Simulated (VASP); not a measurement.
# Sn15O16 (a cell with a defect) in VASP: notebook, part 2 of 2

VASP 6.6.1. The steps go on from the part before.

### Step 5. Single point, PBE, collinear spin (atoms taken out, then relaxed in part)

INCAR

```
  PREC = Accurate
  ENCUT = 520
  EDIFF = 1E-7
  ISMEAR = 0
  SIGMA = 0.02
  LREAL = Auto
  LASPH = True
  NELM = 150
  ALGO = Normal
  ISIF = 2
  LWAVE = False
  LCHARG = False
  ISPIN = 2
  MAGMOM = 0 0 0 0 0 0 0 0 0 0 0 0 0 0 0 0 0 0 0.25 0 0 0.25 0 0 0 0 0.25 0 0.25 0 0
  LORBIT = 11
  GGA = PE
  NBANDS = 178
  NELECT = 309.0
  LUSENCCL = False
```

KPOINTS

```
Automatic mesh
0
Gamma
  3 3 3
```

POSCAR

```
Sn15O16
1.0
   -7.7365256589      0.0000000000     -5.0662403107
    7.7365256589      0.0000000000     -5.0662403107
    0.0000000000     -7.7365256589      5.0662403107
Sn O
15 16
Direct
    0.5066113973      0.0066113973      0.7414616271
    0.5066113973      0.5151497702      0.2500000000
    0.0151497702      0.0066113973      0.2500000000
    0.2552849361      0.2552849361      0.7500000000
    0.7552849361      0.7552849361      0.7500000000
    0.7558781908      0.2558781908      0.2500000000
    0.0151497702      0.5151497702      0.7585383729
    0.7335505079      0.4870014080     -0.0034509001
    0.9870014080      0.7404523081      0.5034509001
    0.9870014080      0.2335505079     -0.0034509001
    0.4907752547      0.7476107994      0.0068355447
    0.7339397100      0.9907752547      0.4931644553
    0.2404523081      0.4870014080      0.5034509001
    0.2476107994      0.9907752547      0.0068355447
    0.4907752547      0.2339397100      0.4931644553
    0.7470564552      0.4979227992      0.2500000000
   -0.0068237316      0.7479678956      0.7482634056
   -0.0020772008      0.2470564552      0.2500000000
    0.5251136777      0.7533009453      0.2500000000
    0.7497044900     -0.0050871373      0.7517365944
    0.2479678956      0.4931762684      0.7482634056
    0.2533009453      0.0251136777      0.2500000000
    0.4949128627      0.2497044900      0.7517365944
    0.7497044900      0.7479678956      0.5047916272
    0.9931762684      0.9949128627      0.9952083728
   -0.0020772008      0.4979227992      0.5008663441
    0.5251136777      0.0251136777      0.5218127324
    0.7470564552      0.2470564552      0.9991336559
    0.2533009453      0.7533009453      0.9781872676
    0.2479678956      0.2497044900      0.5047916272
    0.4949128627      0.4931762684      0.9952083728
```

Potentials or basis: VASP PAW PBE potentials, release 64 (Sn_d, O).

Started as:

```bash
cat potpaw_PBE.64/Sn_d/POTCAR potpaw_PBE.64/O/POTCAR > POTCAR
mpirun -np 1 vasp_std > vasp.out
```

OUTCAR:

```text
PREC = Accurate
   ENCUT = 520
   EDIFF = 1E-7
   ISMEAR = 0
   LREAL = Auto
   LASPH = True
   NELM = 150
   ISIF = 2
   ISPIN = 2
   LORBIT = 11
   GGA = PE
   NELECT = 309.0

 ion  position               nearest neighbor table
   1  0.507  0.007  0.741-  27 2.14  23 2.27  20 2.27  28 2.29  12 3.56  15 3.56   8 3.60  10 3.60

   2  0.507  0.515  0.250-  19 2.14  31 2.27  24 2.27  16 2.29  12 3.56  11 3.56   9 3.60   8 3.60

   3  0.015  0.007  0.250-  22 2.14  25 2.27  30 2.27  18 2.29  15 3.56  14 3.56  13 3.60  10 3.60
[... 2343 lines left out ...]
     -0.06606     -1.93413      1.15631         0.009460     -0.000000      0.085710
      0.00000     -5.80239      1.21301         0.000000     -0.000000      0.093939
      0.00000     -5.80239     -3.85323        -0.000000     -0.000000      0.093939
     -3.86826     -1.93413     -3.85924        -0.000000     -0.000000      0.071325
[... 23 lines left out ...]
      0.01344     -3.90533      0.03607        -0.006987      0.000684     -0.005437
     -0.01344     -7.69946      0.03607         0.006987     -0.000684     -0.005437
 -----------------------------------------------------------------------------------
    total drift:                               -0.000000      0.000014      0.036422

  FREE ENERGIE OF THE ION-ELECTRON SYSTEM (eV)
  ---------------------------------------------------
  free  energy   TOTEN  =      -158.8062076842 eV

  energy  without entropy=     -158.8023371835  energy(sigma->0) =     -158.80427243

 total charge

# of ion       s       p       d       tot
------------------------------------------
    1        1.260   0.820  10.073  12.153
    2        1.260   0.820  10.073  12.153
    3        1.260   0.820  10.073  12.153
    4        1.254   0.827  10.074  12.156
    5        1.254   0.827  10.074  12.156
    6        1.265   0.789  10.059  12.113
[... 23 lines left out ...]
   30        1.580   3.427   0.000   5.007
   31        1.580   3.427   0.000   5.007
--------------------------------------------------
tot         44.172  67.030 151.053 262.255

 magnetization (x)

# of ion       s       p       d       tot
------------------------------------------
    1        0.000   0.002   0.000   0.003
    2        0.000   0.002   0.000   0.003
    3        0.000   0.002   0.000   0.003
    4       -0.000   0.002   0.000   0.003
    5       -0.000   0.002   0.000   0.003
    6        0.001   0.003   0.000   0.004
[... 23 lines left out ...]
   30        0.000   0.000   0.000   0.000
   31        0.000   0.000   0.000   0.000
--------------------------------------------------
tot          0.007   0.033   0.003   0.044
```

OSZICAR:

```text
N       E                     dE             d eps       ncg     rms          rms(c)
DAV:   1     0.565893034039E+04    0.56589E+04   -0.12899E+05  4352   0.257E+03
DAV:   2     0.128547318798E+04   -0.43735E+04   -0.42593E+04  4280   0.804E+02
DAV:   3     0.184530337519E+02   -0.12670E+04   -0.11994E+04  4622   0.318E+02
[... 14 lines left out ...]
DAV:  18    -0.158806206253E+03   -0.12778E-05   -0.68074E-06  5456   0.102E-02    0.517E-03
DAV:  19    -0.158806206747E+03   -0.49382E-06   -0.16815E-06  4504   0.514E-03    0.338E-03
DAV:  20    -0.158806207046E+03   -0.29984E-06   -0.10173E-06  4056   0.303E-03    0.176E-03
DAV:  21    -0.158806207355E+03   -0.30828E-06   -0.17299E-07  3128   0.144E-03    0.893E-04
DAV:  22    -0.158806207679E+03   -0.32454E-06   -0.13662E-07  3048   0.133E-03    0.298E-04
DAV:  23    -0.158806207684E+03   -0.50131E-08   -0.38666E-08  2664   0.840E-04
   1 F= -.15880621E+03 E0= -.15880427E+03  d E =-.387050E-02  mag=     0.1077
```

Run time: 9 min. Hardware: 1 × NVIDIA H100 80GB with 1 thread of AMD EPYC 7R13 (Zen 3), shared host; peak memory 2.2 GiB.

What came out:

- Free energy: -158.8062 eV
- Largest force: 0.094 eV/Å
- Net moment: 0.11 μB per cell
- Valence electrons inside the program's atomic spheres: Sn 12.15, 12.16, 12.11, 12.14 (each value once); O 5.00, 5.01 (each value once)

Forces on the atoms (eV/Å):
```
Sn   0.000 -0.009  0.086
Sn  -0.009  0.000  0.086
Sn   0.009  0.000  0.086
Sn   0.000  0.000  0.094
Sn   0.000  0.000  0.094
Sn   0.000  0.000  0.071
Sn   0.000  0.009  0.086
Sn  -0.004 -0.004 -0.081
Sn  -0.004  0.004 -0.081
Sn   0.004 -0.004 -0.081
Sn  -0.014  0.014 -0.072
Sn  -0.014 -0.014 -0.072
Sn   0.004  0.004 -0.081
Sn   0.014  0.014 -0.072
Sn   0.014 -0.014 -0.072
O    0.000  0.000  0.000
O   -0.001 -0.007 -0.005
O    0.000  0.000  0.000
O    0.013  0.000  0.013
O    0.001  0.007 -0.005
O    0.001 -0.007 -0.005
O   -0.013  0.000  0.013
O   -0.001  0.007 -0.005
O    0.007  0.001 -0.005
O   -0.007 -0.001 -0.005
O    0.000  0.000  0.000
O    0.000  0.013  0.013
O    0.000  0.000  0.000
O    0.000 -0.013  0.013
O   -0.007  0.001 -0.005
O    0.007 -0.001 -0.005
```

Caveat: the cell carries a net charge on a neutralising background, which shifts energy and pressure; the cell differs from its parent crystal (atoms taken out, then relaxed in part); the cell is charged against a uniform background, so pressure and absolute levels hang on convention; spin-orbit coupling is left out, which moves the levels of the heavy elements.

### Step 6. Single point, PBE, collinear spin (atoms taken out, then relaxed in part)

INCAR

```
SYSTEM = Sn15O16
ALGO     = Normal         ! electronic algorithm
EDIFF    = 1E-6           ! SCF threshold, eV
ENCUT    = 520            ! plane-wave cutoff, eV
GGA      = PE             ! functional
ISIF     = 2              ! what is computed and relaxed
ISMEAR   = 0              ! smearing method
ISPIN    = 2              ! spin polarisation
LASPH    = .TRUE.         ! aspherical terms in the spheres
LCHARG   = .FALSE.        ! write CHGCAR
LORBIT   = 11             ! projections on sites
LREAL    = Auto         
LUSENCCL = .FALSE.      
LWAVE    = .FALSE.        ! write WAVECAR
MAGMOM   = 0 0 0 0 0 0 0 0 0 0 0 0 0 0 0 0 0 0 0.75 0 0 0.75 0 0 0 0 0.75 0 0.75 0 0 ! initial moments
NBANDS   = 178            ! bands
NELECT   = 309.0        
NELM     = 150            ! most SCF steps
PREC     = Accurate       ! precision mode
SIGMA    = 0.02           ! smearing width, eV
```

KPOINTS

```
k-points
0
G
  3 3 3
  0 0 0
```

POSCAR, as its differences from that of step 5:

```diff
@@ -32,6 +32,6 @@
     0.7497044900      0.7479678956      0.5047916272
-    0.9931762684      0.9949128627      0.9952083728
+    0.9931762684      0.9949128628      0.9952083728
    -0.0020772008      0.4979227992      0.5008663441
     0.5251136777      0.0251136777      0.5218127324
-    0.7470564552      0.2470564552      0.9991336559
+    0.7470564552      0.2470564552      0.9991336560
     0.2533009453      0.7533009453      0.9781872676
```

Potentials or basis: VASP PAW PBE potentials, release 64 (Sn_d, O).

Started as:

```bash
cat potpaw_PBE.64/Sn_d/POTCAR potpaw_PBE.64/O/POTCAR > POTCAR
mpirun -np 1 vasp_std > vasp.out
```

OUTCAR:

```text
SYSTEM = Sn15O16
   EDIFF = 1E-6
   ENCUT = 520
   GGA = PE
   ISIF = 2
   ISMEAR = 0
   ISPIN = 2
   LASPH = .TRUE.
   LORBIT = 11
   LREAL = Auto
   NELECT = 309.0
   NELM = 150
   PREC = Accurate

 ion  position               nearest neighbor table
   1  0.507  0.007  0.741-  27 2.14  23 2.27  20 2.27  28 2.29  12 3.56  15 3.56   8 3.60  10 3.60

   2  0.507  0.515  0.250-  19 2.14  31 2.27  24 2.27  16 2.29  12 3.56  11 3.56   9 3.60   8 3.60

   3  0.015  0.007  0.250-  22 2.14  25 2.27  30 2.27  18 2.29  15 3.56  14 3.56  13 3.60  10 3.60
[... 23 lines left out ...]
  18  0.998  0.247  0.250-   6 2.27  10 2.28  13 2.28   3 2.29
  19  0.525  0.753  0.250-   2 2.14  11 2.16  12 2.16
  20  0.750  0.995  0.752-  10 2.23   5 2.23   1 2.27  12 2.34
  21  0.248  0.493  0.748-  13 2.23   4 2.23   7 2.27  11 2.34
  22  0.253  0.025  0.250-   3 2.14  14 2.16  15 2.16
  23  0.495  0.250  0.752-   8 2.23   4 2.23   1 2.27  15 2.34
  24  0.750  0.748  0.505-   9 2.23   5 2.23   2 2.27  12 2.34
  25  0.993  0.995  0.995-  10 2.23   5 2.23   3 2.27  14 2.34
  26  0.998  0.498  0.501-   6 2.27   9 2.28  13 2.28   7 2.29
  27  0.525  0.025  0.522-   1 2.14  12 2.16  15 2.16
  28  0.747  0.247  0.999-   6 2.27   8 2.28  10 2.28   1 2.29
  29  0.253  0.753  0.978-   7 2.14  11 2.16  14 2.16
  30  0.248  0.250  0.505-  13 2.23   4 2.23   3 2.27  15 2.34
  31  0.495  0.493  0.995-   8 2.23   4 2.23   2 2.27  11 2.34

  LATTYP: Found a body centered tetragonal cell.
 ALAT       =    10.9410995125
 C/A-ratio  =     0.9260934525

  Lattice vectors:

 A1 = (  -7.7365256589,   0.0000000000,  -5.0662403107)
 A2 = (   7.7365256589,   0.0000000000,  -5.0662403107)
 A3 = (   0.0000000000,  -7.7365256589,   5.0662403107)

Analysis of symmetry for initial positions (statically):
=====================================================================
 Subroutine PRICEL returns:
 Original cell was already a primitive cell.

[... 242 lines left out ...]
      6     -16.1539      1.00000
[... 1003 lines left out ...]
    165       8.3390      0.00000
    166       8.3824      0.00000
 Fermi energy:         6.7840591056

 spin component 2

 k-point     1 :       0.0000    0.0000    0.0000
  band No.  band energies     occupation
      1     -16.2448      1.00000
      2     -16.2097      1.00000
      3     -16.2097      1.00000
      4     -16.1766      1.00000
      5     -16.1597      1.00000
      6     -16.1531      1.00000
[... 1003 lines left out ...]
    165       8.3463      0.00000
    166       8.3902      0.00000
 [bands above 166 left out]

------------------------ aborting loop because EDIFF is reached ----------------------------------------

  FORCE on cell =-STRESS in cart. coord.  units (eV):
  Direction    XX          YY          ZZ          XY          YZ          ZX
  --------------------------------------------------------------------------------------
  -------------------------------------------------------------------------------------
  Total       30.2250664     30.2250664     26.3318009      0.0000000      0.0000000      0.0000000
  in kB       79.8491180     79.8491180     69.5638201      0.0000000      0.0000000      0.0000000
  external PRESSURE =      76.4206854 kB  Pullay stress =       0.0000000 kB

 VOLUME and BASIS-vectors are now :
 -----------------------------------------------------------------------------
  energy-cutoff  :      520.00
  volume of cell :      606.47
      direct lattice vectors                 reciprocal lattice vectors
    -7.736525659  0.000000000 -5.066240311    -0.064628494 -0.064628494 -0.098692515
     7.736525659  0.000000000 -5.066240311     0.064628494 -0.064628494 -0.098692515
     0.000000000 -7.736525659  5.066240311     0.000000000 -0.129256987 -0.000000000

 POSITION                                       TOTAL-FORCE (eV/Angst)
 -----------------------------------------------------------------------------------
     -3.86826     -5.73634      1.15631         0.000000     -0.009425      0.085704
      0.06606     -1.93413     -3.90993        -0.009425      0.000000      0.085704
     -0.06606     -1.93413      1.15631         0.009425      0.000000      0.085704
      0.00000     -5.80239      1.21301        -0.000000      0.000000      0.093969
      0.00000     -5.80239     -3.85323         0.000000      0.000000      0.093969
     -3.86826     -1.93413     -3.85924         0.000000      0.000000      0.071450
[... 23 lines left out ...]
      0.01344     -3.90533      0.03607        -0.007005      0.000717     -0.005442
     -0.01344     -7.69946      0.03607         0.007005     -0.000717     -0.005442
 -----------------------------------------------------------------------------------
    total drift:                               -0.000001      0.000015      0.036249

  FREE ENERGIE OF THE ION-ELECTRON SYSTEM (eV)
  ---------------------------------------------------
  free  energy   TOTEN  =      -158.8062058578 eV

  energy  without entropy=     -158.8024359159  energy(sigma->0) =     -158.80432089

 total charge

# of ion       s       p       d       tot
------------------------------------------
    1        1.260   0.820  10.073  12.153
    2        1.260   0.820  10.073  12.153
    3        1.260   0.820  10.073  12.153
    4        1.254   0.827  10.074  12.156
    5        1.254   0.827  10.074  12.156
    6        1.265   0.789  10.059  12.113
[... 23 lines left out ...]
   30        1.580   3.427   0.000   5.007
   31        1.580   3.427   0.000   5.007
--------------------------------------------------
tot         44.172  67.031 151.053 262.256

 magnetization (x)

# of ion       s       p       d       tot
------------------------------------------
    1        0.001   0.002   0.000   0.003
    2        0.001   0.002   0.000   0.003
    3        0.001   0.002   0.000   0.003
    4       -0.000   0.003   0.000   0.003
    5       -0.000   0.003   0.000   0.003
    6        0.001   0.004   0.000   0.005
[... 23 lines left out ...]
   30        0.000   0.000   0.000   0.000
   31        0.000   0.000   0.000   0.000
--------------------------------------------------
tot          0.008   0.039   0.004   0.051
```

stdout:

```text
Offloading initialized ...    1 GPUs detected
 POSCAR found type information on POSCAR SnO
 POSCAR found :  2 types and      31 ions
 scaLAPACK will be used selectively (only on CPU)
 LDA part: xc-table for (Slater+PW92), standard interpolation
 POSCAR, INCAR and KPOINTS ok, starting setup
 FFT: planning ... GRIDC
 FFT: planning ... GRID_SOFT
 FFT: planning ... GRID
 WAVECAR not read
 entering main loop
 the old and the new charge density differ
 old charge density:   306.00000 new  309.00000
    0.341E+01
```

Run time: 7.7 min. Hardware: 1 × NVIDIA H100 80GB with 1 thread of AMD EPYC 7R13 (Zen 3), shared host; peak memory 2.2 GiB.

What came out:

| Property | Result |
| --- | --- |
| Free energy | -158.8062 eV |
| Largest force | 0.094 eV/Å |
| Net moment | 0.13 μB per cell |
| Valence electrons inside the program's atomic spheres | Sn 12.15, 12.16, 12.11, 12.14 (each value once); O 5.00, 5.01 (each value once) |

Forces in eV/Å, atoms in the order of the input:
```
Sn   0.000 -0.009  0.086
Sn  -0.009  0.000  0.086
Sn   0.009  0.000  0.086
Sn   0.000  0.000  0.094
Sn   0.000  0.000  0.094
Sn   0.000  0.000  0.071
Sn   0.000  0.009  0.086
Sn  -0.004 -0.004 -0.081
Sn  -0.004  0.004 -0.081
Sn   0.004 -0.004 -0.081
Sn  -0.014  0.014 -0.072
Sn  -0.014 -0.014 -0.072
Sn   0.004  0.004 -0.081
Sn   0.014  0.014 -0.072
Sn   0.014 -0.014 -0.072
O    0.000  0.000  0.000
O   -0.001 -0.007 -0.005
O    0.000  0.000  0.000
O    0.013  0.000  0.013
O    0.001  0.007 -0.005
O    0.001 -0.007 -0.005
O   -0.013  0.000  0.013
O   -0.001  0.007 -0.005
O    0.007  0.001 -0.005
O   -0.007 -0.001 -0.005
O    0.000  0.000  0.000
O    0.000  0.013  0.013
O    0.000  0.000  0.000
O    0.000 -0.013  0.013
O   -0.007  0.001 -0.005
O    0.007 -0.001 -0.005
```

Levels at points of the mesh, in eV from the Fermi level:
Spin up:
| k point | band 150 | band 151 | band 152 | band 153 | band 154 | band 155 | band 156 | band 157 | band 158 | band 159 |
| --- | --- | --- | --- | --- | --- | --- | --- | --- | --- | --- |
| (0.00, 0.00, 0.00) | -2.85 | -2.83 | -2.83 | -2.75 | -1.19 | -0.69 | -0.69 | 0.54 | 0.55 | 0.86 |
Spin down:
| k point | band 151 | band 152 | band 153 | band 154 | band 155 | band 156 | band 157 | band 158 |
| --- | --- | --- | --- | --- | --- | --- | --- | --- |
| (0.00, 0.00, 0.00) | -2.83 | -2.83 | -2.75 | -1.18 | -0.67 | -0.67 | 0.54 | 0.56 |

Caveat: the cell carries a net charge on a neutralising background, which shifts energy and pressure; the cell differs from its parent crystal (atoms taken out, then relaxed in part); the cell is charged against a uniform background, so pressure and absolute levels hang on convention; spin-orbit coupling is left out, which moves the levels of the heavy elements.
